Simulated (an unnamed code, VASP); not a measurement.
**One calculation of Sn, two programs**

POSCAR

```
Sn
1.0
   -1.8851785601      1.8851785601      1.8946518192
    1.8851785601     -1.8851785601      1.8946518192
    1.9041250783      1.9041250783     -1.8946518192
Sn
1
Direct
    0.0000000000      0.0000000000      0.0000000000
```

Contents of INCAR.step1:

```
ALGO = Normal
EDIFF = 1E-4
ENCUT = 520
GGA = PE
ISMEAR = 0
LASPH = True
LCHARG = False
LREAL = False
LWAVE = True
NBANDS = 13
NELM = 60
PREC = Accurate
SIGMA = 0.15
```

INCAR.step2

```
ALGO = Normal
EDIFF = 1E-6
ENCUT = 520
ISIF = 2
ISMEAR = 0
ISTART = 1
LASPH = True
LCHARG = False
LMIXTAU = True
LREAL = False
LWAVE = False
METAGGA = R2SCAN
NBANDS = 13
NELM = 60
PREC = Accurate
SIGMA = 0.15
```

KPOINTS

```
k-points
0
Gamma
  18 18 18
```

Input for the unnamed code:

```yaml
crystal:
  lattice:
    - [-1.8851785601, 1.8851785601, 1.8946518192]
    - [1.8851785601, -1.8851785601, 1.8946518192]
    - [1.9041250783, 1.9041250783, -1.8946518192]
  atoms:
    - { symbol: Sn, position: [0.0, 0.0, 0.0] }
basis:
  ecutwfc: 500
kpoints:
  mp_grid: { grid: [18, 18, 18] }
hamiltonian:
  xc: r2scan
scf:
  occupations: { method: gaussian, width: 0.15 }
output:
  forces: true
  stress: true
  eigenvalues: true
```

Change from the starting cell: strain +0.0100 x Voigt [0, 0, 0, 0, 0, 1], atoms carried along.

Alike in both runs: task single point; functional r2SCAN; k mesh 18 × 18 × 18; occupations gaussian, width 0.15 eV; no spin polarisation.

```csv
,VASP,unnamed code
version,VASP 6.6.1,unnamed code
potentials or method,"VASP PAW PBE potentials, release 64 (Sn_d)","scalar-relativistic, plane waves, PAW"
plane-wave cutoff (eV),520,500
valence electrons in the cell,14,14
```

```csv
,VASP,unnamed code,unnamed code less VASP
gap on the k mesh at the Fermi level (eV),none,none,-
pressure (GPa),-0.4,-0.4,-0.01
```

VASP's potentials were made for PBE, not for r2SCAN. A gap of «none» marks a metal or a gap that the smearing closes.
